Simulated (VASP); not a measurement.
Here is a VASP 6.6.1 calculation.

File INCAR:

```
PREC     = Accurate       # precision mode
ENCUT    = 600            # plane-wave cutoff, eV
EDIFF    = 1E-7           # SCF threshold, eV
ISMEAR   = 0              # smearing method
SIGMA    = 0.2            # smearing width, eV
LREAL    = F              # projectors in reciprocal space
LASPH    = T              # aspherical terms in the spheres
NELM     = 120            # most SCF steps
ALGO     = Normal         # electronic algorithm
ISIF     = 3              # what is computed and relaxed
LWAVE    = F              # write WAVECAR
LCHARG   = F              # write CHGCAR
GGA      = PE             # functional
IBRION   = 2              # ionic algorithm
NSW      = 36             # ionic steps
EDIFFG   = -0.08          # ionic threshold
GGA_COMPAT= F            
NELMIN   = 4
```

The input KPOINTS:

```
regular mesh
0
Gamma
  6 6 6
```

POSCAR

```
Be2S
1.0
    0.0000000000      2.6280000000      2.6280000000
    2.6280000000      0.0000000000      2.6280000000
    2.6280000000      2.6280000000      0.0000000000
Be S
2 1
Direct
    0.2500000000      0.2500000000      0.2500000000
    0.7500000000      0.7500000000      0.7500000000
    0.0000000000      0.0000000000      0.0000000000
```

Potentials or basis: VASP PAW PBE potentials, release 64 (Be, S).

Run with:

```bash
$ cat potpaw_PBE.64/Be/POTCAR potpaw_PBE.64/S/POTCAR > POTCAR
$ mpirun -np 1 vasp_std > vasp.out
```

**Question.** What does it give for the relaxed volume?

**Answer.** 12.30 Å³/atom.

**Question.** Predict the band gap on the k mesh.

**Answer.** Zero (bands 5 and 6 overlap by 1.61 eV).

**Question.** Predict the space group after relaxing (to 0.1 Å).

**Answer.** Fm-3m (No. 225).

Step by step:
```csv
step,energy change (eV),largest force (eV/Å),pressure (GPa),volume (Å³)
1,0.0000,0.0000,1.53,36.30
2,-0.0043,0.0000,0.72,36.91
```

The PBE cell relaxation behind this (3 atoms in its input) took 9.7 s of wall time on one MPI rank of Intel Xeon 8481C. The host was shared, so the time is rough.
